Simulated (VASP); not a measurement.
**Sc3GaN (an interface model): relaxation of the atoms with revPBE+D3(BJ)**

System: Sc3GaN (an interface model).

```
Sc Ga N
1.0
     3.21692    0.00000    0.00000
    -1.60846    2.78594    0.00000
     0.00000    0.00000   21.95772
Sc Ga N
3 1 1
Direct
  0.33333 0.66667 0.31879
  0.66667 0.33333 0.43396
  0.33333 0.66667 0.54913
  0.00000 0.00000 0.68121
  0.33333 0.66667 0.68121
```

- Program: VASP 6.6.1
- Task: relaxation of the atoms
- Functional: revPBE
- Dispersion: D3(BJ)
- Potentials or basis: VASP PAW PBE potentials, release 64 (Sc_sv, Ga_d, N)
- Cutoff: 520 eV
- k mesh: 8 × 8 × 1
- Occupations: methfessel-paxton, width 0.1 eV
- Spin: no spin polarisation
- Dipole correction: yes
- Atoms held fixed (from 0): [0]
- Further INCAR settings: ALGO = Normal; EDIFF = 1e-07; NELMDL = -8; IBRION = 2; EDIFFG = -0.08; NSW = 80

```
Energy gained by relaxing  : 74.5 meV/atom
Ionic steps                : 13
Band gap on the k mesh     : zero (an odd number of electrons rules out a gap without spin polarisation)
Dispersion energy per atom : -0.503 eV
```

The path:
```csv
step,energy change (eV),largest force on free atoms (eV/Å),pressure (GPa)
1,0.0000,0.8404,0.15
2,-0.0613,0.7735,0.08
3,-0.2079,0.5383,-0.14
4,-0.1616,1.2739,0.36
5,-0.2593,0.5736,-0.11
6,-0.2635,0.6919,-0.06
7,-0.3257,0.5324,0.33
8,-0.3484,0.3374,0.89
9,-0.3489,0.3086,0.78
10,-0.3684,0.1133,0.73
11,-0.3686,0.1182,0.73
12,-0.3712,0.0838,0.72
13,-0.3726,0.0592,0.72
```

Final structure:
```
Sc Ga N
1.0
     3.21692    0.00000    0.00000
    -1.60846    2.78594    0.00000
     0.00000    0.00000   21.95772
Sc Ga N
3 1 1
Direct
  0.33333 0.66667 0.31879
  0.66667 0.33333 0.43932
  0.33333 0.66667 0.56538
  0.00000 0.00000 0.66747
  0.33333 0.66667 0.67379
```

Levels at points of the mesh, in eV from the Fermi level:
| k point | band 23 | band 24 | band 25 | band 26 | band 27 | band 28 |
| --- | --- | --- | --- | --- | --- | --- |
| (0.00, 0.00, 0.00) | -2.50 | -2.37 | -0.15 | 0.12 | 0.92 | 1.41 |
| (0.50, 0.00, 0.00) | -1.30 | -1.16 | -0.59 | -0.24 | 0.19 | 0.52 |

It took 16 min on 1 thread of Intel(R) Xeon(R) Platinum 8375C CPU @ 2.90GHz (Ice Lake), with other jobs on the host, peak memory 0.35 GiB.

Caveat: the PAW data sets were made with another functional, which shifts forces and pressure a little.
